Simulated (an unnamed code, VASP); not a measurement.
# Two plane-wave programs on Al2Cu

POSCAR

```
Al2Cu
1.0
   -2.0273575168      2.0273575168      2.8669875134
    2.0273575168     -2.0273575168      2.8669875134
    2.0273575168      2.0273575168     -2.8669875134
Al Cu
2 1
Direct
    0.7500000000      0.2962424606      0.5462424606
    0.2500000000      0.7962424606      0.5462424606
    0.5000000000      0.4607310381     -0.0392689619
```

The input INCAR.step1:

```
PREC     = Accurate       # precision mode
ENCUT    = 520            # plane-wave cutoff, eV
ISMEAR   = 0              # smearing method
SIGMA    = 0.15           # smearing width, eV
LREAL    = F              # projectors in reciprocal space
LASPH    = T              # aspherical terms in the spheres
NELM     = 60             # most SCF steps
NBANDS   = 16             # bands
GGA      = PE             # functional
ALGO     = Normal         # electronic algorithm
EDIFF    = 1E-4           # SCF threshold, eV
LWAVE    = T              # write WAVECAR
LCHARG   = F              # write CHGCAR
```

INCAR.step2

```
PREC     = Accurate       # precision mode
ENCUT    = 520            # plane-wave cutoff, eV
EDIFF    = 1E-7           # SCF threshold, eV
ISMEAR   = 0              # smearing method
SIGMA    = 0.15           # smearing width, eV
LREAL    = F              # projectors in reciprocal space
LASPH    = T              # aspherical terms in the spheres
NELM     = 60             # most SCF steps
ALGO     = Normal         # electronic algorithm
ISIF     = 2              # what is computed and relaxed
LWAVE    = F              # write WAVECAR
LCHARG   = F              # write CHGCAR
METAGGA  = R2SCAN         # meta-GGA
LMIXTAU  = T            
NBANDS   = 16             # bands
ISTART   = 1
```

KPOINTS

```
regular mesh
0
Gamma
  16 16 16
```

Input for the unnamed code:

```yaml
crystal:
  lattice:
    - [-2.0273575168, 2.0273575168, 2.8669875134]
    - [2.0273575168, -2.0273575168, 2.8669875134]
    - [2.0273575168, 2.0273575168, -2.8669875134]
  atoms:
    - { symbol: Al, position: [0.75, 0.2962424606, 0.5462424606] }
    - { symbol: Al, position: [0.25, 0.7962424606, 0.5462424606] }
    - { symbol: Cu, position: [0.5, 0.4607310381, -0.0392689619] }
basis:
  ecutwfc: 500
kpoints:
  mp_grid: { grid: [16, 16, 16] }
hamiltonian:
  xc: r2scan
scf:
  occupations: { method: gaussian, width: 0.15 }
output:
  forces: true
  stress: true
  eigenvalues: true
```

Change from the starting cell: mode 4 (268.8 1/cm) frozen in, largest displacement +0.188 Å.

Alike in both runs: task single point; functional r2SCAN; k mesh 16 × 16 × 16; occupations gaussian, width 0.15 eV; no spin polarisation.

```csv
,VASP,unnamed code
version,VASP 6.6.1,unnamed code
potentials or method,"VASP PAW PBE potentials, release 64 (Al, Cu)","scalar-relativistic, plane waves, PAW"
plane-wave cutoff (eV),520,500
valence electrons in the cell,17,25
```

VASP gave:

```
gap on the k mesh at the Fermi level (eV)                     : none
pressure (GPa)                                                : 4.6
traceless stress, the component that is largest in VASP (GPa) : -5.49
rms of the force components (eV/Å)                            : 1.314
```

Q: Estimate the unnamed code's values.

A: gap on the k mesh at the Fermi level (eV): none; pressure (GPa): 4.7; traceless stress, the component that is largest in VASP (GPa): -5.47; rms of the force components (eV/Å): 1.316.

VASP's potentials were made for PBE, not for r2SCAN. Atom by atom the forces differ by 0.003 eV/Å (rms over components). A gap of «none» marks a metal or a gap that the smearing closes. VASP's potentials hold 17 valence electrons a cell and the unnamed code's 25, so a difference there can come from the potentials and not from the codes.

How long it took:

|  | unnamed code | VASP |
| --- | --- | --- |
| wall time | 44 s | not given |
| run on | 2 threads | 1 core |
| processor | Intel Xeon Platinum 8375C (Ice Lake) | Intel Xeon 8259CL |
| launch command | `dft run input.yaml --threads 2 --pin off --max-ram 5120MiB --backend cpu --events-out ev --progress --plain --runs-dir out` | `mpirun -np 1 vasp_std > vasp.out` |

Each time is that of a single run on a host shared with other jobs, which can slow it. A run may also have computed things that aren't shown. The unnamed code was a development build.
